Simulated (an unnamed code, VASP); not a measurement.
## H2Se: VASP beside the unnamed code

File INCAR:

```
SYSTEM = H2Se
  ALGO = Normal
  EDIFF = 1E-7
  EDIFFG = -0.01
  ENCUT = 600
  GGA = PE
  IBRION = 2
  ISIF = 3
  ISMEAR = 0
  LASPH = .True.
  LCHARG = .False.
  LREAL = .False.
  LWAVE = .False.
  NELM = 100
  NSW = 100
  PREC = Accurate
  SIGMA = 0.02
```

Contents of KPOINTS:

```
k-points
0
Gamma
  6 6 4
  0 0 0
```

The input POSCAR:

```
H2Se
1.0
    3.4094038793     -3.5987380030      0.0000000000
    3.4094038793      3.5987380030      0.0000000000
    0.0000000000      0.0000000000      5.9052263488
H Se
4 2
Direct
    0.2418174529      0.4494431025      0.2500000000
    0.5505568975      0.7581825471      0.2500000000
    0.4494431025      0.2418174529      0.7500000000
    0.7581825471      0.5505568975      0.7500000000
    0.7480226554      0.2519773446      0.7500000000
    0.2519773446      0.7480226554      0.2500000000
```

Input for the unnamed code:

```yaml
crystal:
  lattice:
    - [3.4094038793, -3.598738003, 0.0]
    - [3.4094038793, 3.598738003, 0.0]
    - [0.0, 0.0, 5.9052263488]
  atoms:
    - { symbol: H, position: [0.2418174529, 0.4494431025, 0.25] }
    - { symbol: H, position: [0.5505568975, 0.7581825471, 0.25] }
    - { symbol: H, position: [0.4494431025, 0.2418174529, 0.75] }
    - { symbol: H, position: [0.7581825471, 0.5505568975, 0.75] }
    - { symbol: Se, position: [0.7480226554, 0.2519773446, 0.75] }
    - { symbol: Se, position: [0.2519773446, 0.7480226554, 0.25] }
basis:
  ecutwfc: 420
kpoints:
  mp_grid: { grid: [6, 6, 4] }
hamiltonian:
  xc: pbe
scf:
  occupations: { method: gaussian, width: 0.02 }
output:
  forces: true
  stress: true
  eigenvalues: true
relax:
  adjacent_minimum: "off"
  f_tol: 0.01
  max_steps: 80
  cell: { stress_tol: 0.05 }
```

Alike in both runs: task relaxation of cell and atoms; functional PBE; k mesh 6 × 6 × 4; occupations gaussian, width 0.02 eV; no spin polarisation.

|  | VASP | unnamed code |
| --- | --- | --- |
| version | VASP 6.6.1 | unnamed code |
| potentials or method | VASP PAW PBE potentials, release 64 (H, Se) | scalar-relativistic, plane waves, PAW |
| plane-wave cutoff (eV) | 600 | 420 |
| valence electrons in the cell | 16 | 36 |

|  | VASP | unnamed code | unnamed code less VASP |
| --- | --- | --- | --- |
| gap on the k mesh at the Fermi level, each at its own relaxed structure (eV) | 2.81 | 2.78 | -0.028 |
| relaxed volume (Å³/atom) | 25.79 | 24.95 | -0.830 |
| relaxed length of the cell vector where the two differ most in proportion (Å) | 5.843 | 5.775 | -0.0686 |

VASP's potentials hold 16 valence electrons a cell and the unnamed code's 36, so a difference there can come from the potentials and not from the codes.

Run times:

- unnamed code: 18 s of wall time on 1 thread of an AMD EPYC 9R45 (Zen 5), started by `dft run input.yaml --threads 1 --pin off --max-ram 2560MiB --backend cpu --events-out ev --progress --plain --runs-dir out`.

Each run was timed once on a shared host, so it is rough. The unnamed code's time covers its whole relaxation, of 8 steps. The unnamed code was a development build.
